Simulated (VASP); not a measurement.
Al2GaSb3: relaxation of cell and atoms with PBE

Al2GaSb3:

```
Al Ga Sb
1.0
     3.20116   -4.38128    0.00000
     3.20116    4.38128    0.00000
     0.00000    0.00000    6.10784
Al Ga Sb
2 1 3
Direct
  0.20018 0.20018 0.50000
  0.79982 0.79982 0.50000
  0.50000 0.50000 0.50000
  0.68760 0.31240 0.50000
  0.31240 0.68760 0.50000
  0.50000 0.50000 0.00000
```

The cell was generated, and may not be a known phase.

```json
{
 "Program": "VASP 6.6.1",
 "Task": "relaxation of cell and atoms",
 "Functional": "PBE",
 "Potentials or basis": "VASP PAW PBE potentials, release 64 (Al, Ga_d, Sb)",
 "Cutoff": "570 eV",
 "k mesh": "4 × 4 × 4",
 "Occupations": "gaussian, width 0.1 eV",
 "Spin": "no spin polarisation",
 "Dipole correction": "no",
 "Second try": "timeout",
 "Further INCAR settings": "ALGO = Normal; EDIFF = 1e-07; IBRION = 2; EDIFFG = -0.04; NSW = 90; ISIF = 3"
}
```

```
Relaxed volume                        : 36.95 Å³/atom
Relaxed cell                          : a = 6.436 Å, b = 6.436 Å, c = 5.399 Å, α = 90.00°, β = 90.00°, γ = 97.47°
Space group after relaxing (to 0.1 Å) : Cmmm (No. 65)
Pressure after relaxing               : 0.0 GPa
Largest force after relaxing          : 0.009 eV/Å
Band gap on the k mesh                : zero (bands 17 and 18 overlap by 0.73 eV)
```

Forces in eV/Å, atoms in the order of the input:
```
Al  -0.009  0.000  0.000
Al   0.009  0.000  0.000
Ga   0.000  0.000  0.000
Sb   0.000  0.003  0.000
Sb   0.000 -0.003  0.000
Sb   0.000  0.000  0.000
```

Stress tensor (GPa, compression positive):
```
 0.07  0.00  0.00
 0.00 -0.07  0.00
 0.00  0.00  0.00
```

Final structure:
```
Al Ga Sb
1.0
     4.24468   -4.83761    0.00000
     4.24468    4.83761    0.00000
     0.00000    0.00000    5.39854
Al Ga Sb
2 1 3
Direct
  0.20825 0.20825 0.50000
  0.79175 0.79175 0.50000
  0.50000 0.50000 0.50000
  0.79505 0.20495 0.50000
  0.20495 0.79505 0.50000
  0.50000 0.50000 0.00000
```

Levels at points of the mesh, in eV from the Fermi level:
| k point | band 14 | band 15 | band 16 | band 17 | band 18 | band 19 | band 20 | band 21 |
| --- | --- | --- | --- | --- | --- | --- | --- | --- |
| (0.00, 0.00, 0.00) | -2.89 | -1.68 | -0.55 | 0.16 | 0.51 | 0.83 | 1.09 | 1.96 |
| (0.50, 0.00, 0.00) | -1.28 | -1.06 | -0.12 | 0.37 | 0.42 | 0.65 | 1.28 | 2.48 |
| (0.50, 0.50, 0.00) | -1.15 | -0.68 | -0.64 | -0.37 | 0.39 | 0.92 | 1.16 | 1.54 |
| (0.00, 0.00, 0.50) | -1.73 | -1.50 | -1.29 | -1.28 | 0.78 | 1.00 | 2.73 | 2.92 |
| (0.50, 0.00, 0.50) | -1.14 | -1.07 | -0.52 | 0.21 | 0.38 | 1.31 | 1.55 | 2.50 |
| (0.50, 0.50, 0.50) | -1.53 | -1.40 | -0.60 | -0.43 | 1.09 | 1.23 | 2.07 | 2.53 |

Wall time 7.6 min on 8 MPI ranks on Intel(R) Xeon(R) Platinum 8488C (Sapphire Rapids) (shared host), peak memory 0.4 GiB a rank.

Caveat: the volume moved by over 15 % at a fixed basis, so the end points are rough; semilocal functionals underestimate gaps, and a narrow one can read as zero; spin-orbit coupling is left out, which moves the levels of the heavy elements.
